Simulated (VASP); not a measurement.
# GaAs (Imm2) in VASP: further runs

GaAs is run at these levels: PBE; tasks: single point.

Everything below comes from runs of VASP 6.6.1. Logs are shortened: lines on timing, memory, paths and dates and some standing lists are left out, and cuts for length are marked.

## 1. The cell of the first run

The structure is orthorhombic, space group Imm2 (No. 44). Conventional cell: a = 4.022 Å, b = 4.067 Å, c = 5.762 Å, α = 90.00°, β = 90.00°, γ = 90.00°. Ga (site symmetry mm2) has 4 As at 2.48 to 2.49 Å within 3.3 Å. Within 3.3 Å of As (site symmetry mm2) lie 4 Ga at 2.48 to 2.49 Å.

## 2. Single point, PBE (strained cell)

Contents of INCAR:

```
PREC     = Accurate       # precision mode
ENCUT    = 500            # plane-wave cutoff, eV
EDIFF    = 1E-6           # SCF threshold, eV
ISMEAR   = 0              # smearing method
SIGMA    = 0.02           # smearing width, eV
LREAL    = False          # projectors in reciprocal space
LASPH    = True           # aspherical terms in the spheres
NELM     = 120            # most SCF steps
ALGO     = Normal         # electronic algorithm
ISIF     = 2              # what is computed and relaxed
LWAVE    = False          # write WAVECAR
LCHARG   = False          # write CHGCAR
GGA      = PE             # functional
NBANDS   = 16             # bands
GGA_COMPAT= False
```

Contents of KPOINTS:

```
regular mesh
0
Gamma
  10 10 10
```

Contents of POSCAR:

```
GaAs
1.0
   -0.0159225464      2.8599767219      2.8812081692
    2.8599767219     -0.0159225464      2.8812081692
    2.8440541755      2.8440541755      0.0000000000
Ga As
1 1
Direct
   -0.0007293216     -0.0007293216      0.0007293216
    0.2507293216      0.2507293216      0.2492706784
```

Potentials or basis: VASP PAW PBE potentials, release 64 (Ga_d, As).

On the command line:

```sh
> cat potpaw_PBE.64/Ga_d/POTCAR potpaw_PBE.64/As/POTCAR > POTCAR
> mpirun -np 1 vasp_std > vasp.out
```

OUTCAR:

```text
PREC = Accurate
   ENCUT = 500
   EDIFF = 1E-6
   ISMEAR = 0
   LREAL = False
   LASPH = True
   NELM = 120
   ISIF = 2
   GGA = PE

 ion  position               nearest neighbor table
   1  0.999  0.999  0.001-   2 2.48   2 2.48   2 2.49   2 2.49
   2  0.251  0.251  0.249-   1 2.48   1 2.48   1 2.49   1 2.49

  LATTYP: Found a body centered orthorhombic cell.
 ALAT       =     4.0220999871
 B/A-ratio  =     1.0111970767
 C/A-ratio  =     1.4326884853

  Lattice vectors:

 A1 = (   0.0159225464,  -2.8599767219,  -2.8812081692)
 A2 = (  -0.0159225464,   2.8599767219,  -2.8812081692)
 A3 = (   2.8599767219,  -0.0159225464,   2.8812081692)

Analysis of symmetry for initial positions (statically):
=====================================================================
 Subroutine PRICEL returns:
 Original cell was already a primitive cell.

 Routine SETGRP: Setting up the symmetry group for a
 body centered orthorhombic supercell.

 Subroutine GETGRP returns: Found  4 space group operations
 (whereof  4 operations were pure point group operations)
 out of a pool of  8 trial point group operations.

The static configuration has the point symmetry C_2v.

Analysis of symmetry for dynamics (positions and initial velocities):
=====================================================================
 Subroutine PRICEL returns:
 Original cell was already a primitive cell.

 Routine SETGRP: Setting up the symmetry group for a
 body centered orthorhombic supercell.

 Subroutine GETGRP returns: Found  4 space group operations
 (whereof  4 operations were pure point group operations)
 out of a pool of  8 trial point group operations.

The dynamic configuration has the point symmetry C_2v.

 Subroutine INISYM returns: Found  4 space group operations
 (whereof  4 operations are pure point group operations),
 and found     1 'primitive' translations

----------------------------------------------------------------------------------------

                                     Primitive cell

  volume of cell :      47.1320

  direct lattice vectors                    reciprocal lattice vectors
    -0.015922546  2.859976722  2.881208169    -0.173858662  0.173858662  0.173538311
     2.859976722 -0.015922546  2.881208169     0.173858662 -0.173858662  0.173538311
     2.844054176  2.844054176  0.000000000     0.175805371  0.175805371 -0.173538311

  length of vectors
     4.059689753  4.059689753  4.022099987     0.300947195  0.300947195  0.303200598

  position of ions in fractional coordinates (direct lattice)
     0.999270678  0.999270678  0.000729322
     0.250729322  0.250729322  0.249270678

  ion indices of the primitive-cell ions
   primitive index   ion index
                 1           1
                 2           2

----------------------------------------------------------------------------------------

 KPOINTS: regular mesh

Automatic generation of k-mesh.
 Grid dimensions read from file:
 generate k-points for:   10   10   10

 Generating k-lattice:

  Cartesian coordinates                     Fractional coordinates (reciprocal lattice)
    -0.017385866  0.017385866  0.017353831     0.100000000 -0.000000000  0.000000000
     0.017385866 -0.017385866  0.017353831    -0.000000000  0.100000000  0.000000000
     0.017580537  0.017580537 -0.017353831     0.000000000  0.000000000  0.100000000

  Length of vectors
     0.030094720  0.030094720  0.030320060

  Shift w.r.t. Gamma in fractional coordinates (k-lattice)
     0.000000000  0.000000000  0.000000000

 Subroutine IBZKPT returns following result:
 ===========================================

 Found    171 irreducible k-points:

 Following reciprocal coordinates:
            Coordinates               Weight
  0.000000  0.000000  0.000000      1.000000
  0.100000  0.000000  0.000000      4.000000
  0.200000  0.000000  0.000000      4.000000
  0.300000  0.000000  0.000000      4.000000
  0.400000  0.000000  0.000000      4.000000
  0.500000 -0.000000  0.000000      2.000000
[... 16 lines left out ...]
  0.300000  0.300000  0.000000      2.000000
  0.400000  0.300000  0.000000      4.000000
 [... further k-points ...]
   k-points           NKPTS =    171   k-points in BZ     NKDIM =    171   number of bands    NBANDS=     16
   number of dos      NEDOS =    301   number of ions     NIONS =      2
   total plane-waves  NPLWV =  27000
   dimension x,y,z NGX =    30 NGY =   30 NGZ =   30
   dimension x,y,z NGXF=    60 NGYF=   60 NGZF=   60
   ions per type =               1   1
   NGX,Y,Z   is equivalent  to a cutoff of  12.29, 12.29, 12.40 a.u.
   NGXF,Y,Z  is equivalent  to a cutoff of  24.57, 24.57, 24.80 a.u.
 SYSTEM =  unknown system
   PREC   = accura    normal or accurate (medium, high low for compatibility)
   ISTART =      0    job   : 0-new  1-cont  2-samecut
   ICHARG =      2    charge: 1-file 2-atom 10-const
   ISPIN  =      1    spin polarized calculation?
   LNONCOLLINEAR =      F non collinear calculations
   LSORBIT =      F    spin-orbit coupling
   LASPH  =      T    aspherical Exc in radial PAW
   ENCUT  =  500.0 eV  36.75 Ry    6.06 a.u.   7.40  7.40  7.33*2*pi/ulx,y,z
   NELM   =    120;   NELMIN=  2; NELMDL= -5     # of ELM steps
   EDIFF  = 0.1E-05   stopping-criterion for ELM
   LREAL  =      F    real-space projection
   EDIFFG = 0.1E-04   stopping-criterion for IOM
   NSW    =      0    number of steps for IOM
   IBRION =     -1    ionic relax: 0-MD 1-quasi-New 2-CG
   NFREE  =      0    steps in history (QN), initial steepest desc. (CG)
   ISIF   =      2    stress and relaxation
   ISYM   =      2    0-nonsym 1-usesym 2-fastsym
   POTIM  = 0.5000    time-step for ionic-motion
   TEBEG  =    0.0;   TEEND  =   0.0 temperature during run
   PSTRESS=    0.0 pullay stress
   NELECT =      18.0000    total number of electrons
   NUPDOWN=      -1.0000    fix difference up-down
   EMIN   =  10.00;   EMAX   =-10.00  energy-range for DOS
   EFERMI =   0.00;   METHOD = LEGACY
   ISMEAR =     0;   SIGMA  =   0.02  broadening in eV -4-tet -1-fermi 0-gaus
   EFERMI_NEDOS =   21; number of points for ismear=-14 and -15
   IALGO  =     38    algorithm
   IMIX   =      4    mixing-type and parameters
     AMIX     =   0.40;   BMIX     =  1.00
     AMIX_MAG =   1.60;   BMIX_MAG =  1.00
  volume/ion in A,a.u.               =      23.57       159.03
  Fermi-wavevector in a.u.,A,eV,Ry     =   1.187755  2.244532 19.194588  1.410762
  Thomas-Fermi vector in A             =   2.323900
   LORBIT       =      0    0 simple, 1 ext, 2 COOP (PROOUT), +10 PAW based schemes
   GGA     = PE    functional components
   LHFCALC =     F    Hartree Fock is set to
   AEXX    =    0.0000 exact exchange contribution
   IVDW    =     0    specifies the selected vdW correction
   LEPSILON=     F    determine dielectric tensor
   LRPA    =     F    only Hartree local field effects (RPA)
 non-spin polarized calculation
 Gauss-broadening in eV      SIGMA  =   0.02
  energy-cutoff  :      500.00
  volume of cell :       47.13
 maximum number of plane-waves:      1243
 NGX is ok and might be reduce to    30
   NGX = 15   NGY = 15   NGZ = 15

 number of electron      17.9999987 magnetization

 Free energy of the ion-electron system (eV)
  ---------------------------------------------------
  ext. energy  EPLUGINS =         0.00000000
  ---------------------------------------------------
  free energy    TOTEN  =        -8.27326025 eV

  energy without entropy =       -8.27326025  energy(sigma->0) =       -8.27326025

 E-fermi :   3.6739     XC(G=0):  -9.3993

 val. band max:        3.5974025430   @ k =   0.0000   0.0000   0.0000
 cond. band min:       3.7484671431   @ k =   0.0000   0.0000   0.0000
 fundamental gap:      0.1510646001
 Fermi energy:         3.6739391635

 k-point     1 :       0.0000    0.0000    0.0000
  band No.  band energies     occupation
      1     -11.1944      2.00000
      2     -11.1926      2.00000
      3     -11.1925      2.00000
      4     -11.1245      2.00000
      5     -11.1232      2.00000
      6      -8.8870      2.00000
[... 8 lines left out ...]
     15      13.4899      0.00000
     16      13.6319      0.00000

 k-point     2 :       0.1000    0.0000    0.0000
  band No.  band energies     occupation
      1     -11.2002      2.00000
      2     -11.1917      2.00000
      3     -11.1906      2.00000
      4     -11.1246      2.00000
      5     -11.1233      2.00000
      6      -8.7778      2.00000
[... 8 lines left out ...]
     15      12.8658      0.00000
     16      13.0068      0.00000

 k-point     3 :       0.2000    0.0000    0.0000
  band No.  band energies     occupation
      1     -11.2176      2.00000
      2     -11.1868      2.00000
      3     -11.1858      2.00000
      4     -11.1245      2.00000
      5     -11.1233      2.00000
      6      -8.4645      2.00000
[... 8 lines left out ...]
     15      12.4947      0.00000
     16      12.5328      0.00000

 k-point     4 :       0.3000    0.0000    0.0000
  band No.  band energies     occupation
      1     -11.2375      2.00000
      2     -11.1816      2.00000
      3     -11.1806      2.00000
      4     -11.1236      2.00000
      5     -11.1224      2.00000
      6      -7.9977      2.00000
[... 8 lines left out ...]
     15      12.7472      0.00000
     16      12.8658      0.00000

 k-point     5 :       0.4000    0.0000    0.0000
  band No.  band energies     occupation
      1     -11.2527      2.00000
      2     -11.1781      2.00000
      3     -11.1772      2.00000
      4     -11.1221      2.00000
      5     -11.1209      2.00000
      6      -7.5069      2.00000
[... 8 lines left out ...]
     15      13.8981      0.00000
     16      14.0035      0.00000

 k-point     6 :       0.5000   -0.0000    0.0000
  band No.  band energies     occupation
      1     -11.2583      2.00000
      2     -11.1769      2.00000
      3     -11.1761      2.00000
      4     -11.1213      2.00000
      5     -11.1202      2.00000
      6      -7.2706      2.00000
[... 8 lines left out ...]
     15      15.1226      0.00000
     16      15.2353      0.00000
[... 267 lines left out ...]
 k-point    21 :      -0.3000    0.2000    0.0000
  band No.  band energies     occupation
      1     -11.2566      2.00000
      2     -11.1737      2.00000
      3     -11.1719      2.00000
      4     -11.1254      2.00000
      5     -11.1228      2.00000
      6      -7.3649      2.00000
[... 8 lines left out ...]
     15      13.5050      0.00000
     16      15.3489      0.00000

 k-point    22 :      -0.2000    0.2000    0.0000
  band No.  band energies     occupation
      1     -11.2433      2.00000
      2     -11.1778      2.00000
      3     -11.1771      2.00000
      4     -11.1268      2.00000
      5     -11.1217      2.00000
      6      -7.8365      2.00000
[... 8 lines left out ...]
     15      13.8904      0.00000
     16      14.5596      0.00000

 k-point    23 :       0.3000    0.3000    0.0000
  band No.  band energies     occupation
      1     -11.2609      2.00000
      2     -11.1659      2.00000
      3     -11.1650      2.00000
      4     -11.1359      2.00000
      5     -11.1174      2.00000
      6      -7.6809      2.00000
[... 8 lines left out ...]
     15      15.0200      0.00000
     16      15.6765      0.00000

 k-point    24 :       0.4000    0.3000    0.0000
  band No.  band energies     occupation
      1     -11.2714      2.00000
      2     -11.1611      2.00000
      3     -11.1609      2.00000
      4     -11.1375      2.00000
      5     -11.1164      2.00000
      6      -7.2773      2.00000
[... 8 lines left out ...]
     15      15.6710      0.00000
     16      16.0486      0.00000

 [... further k-points ...]

------------------------ aborting loop because EDIFF is reached ----------------------------------------

  FORCE on cell =-STRESS in cart. coord.  units (eV):
  Direction    XX          YY          ZZ          XY          YZ          ZX
  --------------------------------------------------------------------------------------
  -------------------------------------------------------------------------------------
  Total        0.1932288      0.1932288      0.0632902      0.1695470      0.0000000      0.0000000
  in kB        6.5685000      6.5685000      2.1514485      5.7634748      0.0000000      0.0000000
  external PRESSURE =       5.0961495 kB  Pullay stress =       0.0000000 kB

 VOLUME and BASIS-vectors are now :
 -----------------------------------------------------------------------------
  energy-cutoff  :      500.00
  volume of cell :       47.13
      direct lattice vectors                 reciprocal lattice vectors
    -0.015922546  2.859976722  2.881208169    -0.173858662  0.173858662  0.173538311
     2.859976722 -0.015922546  2.881208169     0.173858662 -0.173858662  0.173538311
     2.844054176  2.844054176  0.000000000     0.175805371  0.175805371 -0.173538311

 POSITION                                       TOTAL-FORCE (eV/Angst)
 -----------------------------------------------------------------------------------
      2.84405      2.84405      5.75821        -0.000000     -0.000000      0.000995
      1.42203      1.42203      1.44481         0.000000      0.000000     -0.000995
 -----------------------------------------------------------------------------------
    total drift:                                0.000000      0.000000     -0.000156

  FREE ENERGIE OF THE ION-ELECTRON SYSTEM (eV)
  ---------------------------------------------------
  free  energy   TOTEN  =        -8.2732602480 eV

  energy  without entropy=       -8.2732602479  energy(sigma->0) =       -8.27326025
```

It took 1.7 min on 1 thread of Intel Xeon 8481C, shared host; peak memory 0.27 GiB.

What came out:

* Free energy: -8.2733 eV
* Pressure: 0.5 GPa
* Band gap on the k mesh: 0.15 eV

Levels at points of the mesh, in eV from the valence-band top:
```
           k point  band 7  band 8  band 9  band 10  band 11  band 12
(0.00, 0.00, 0.00)   -0.09   -0.08    0.00     0.15     3.60     3.68
(0.50, 0.00, 0.00)   -6.48   -1.15   -1.06     0.88     4.55     4.63
(0.50, 0.50, 0.00)   -6.71   -2.62   -2.49     1.48     1.70     9.75
(0.00, 0.00, 0.50)   -6.46   -1.17   -1.15     0.78     4.53     4.55
(0.50, 0.00, 0.50)   -6.67   -2.60   -2.60     1.47     1.60     9.75
```

Caveat: the cell differs from its parent crystal (strained cell); semilocal functionals underestimate gaps, and a narrow one can read as zero.

(Part 1 of 2 ends here.)
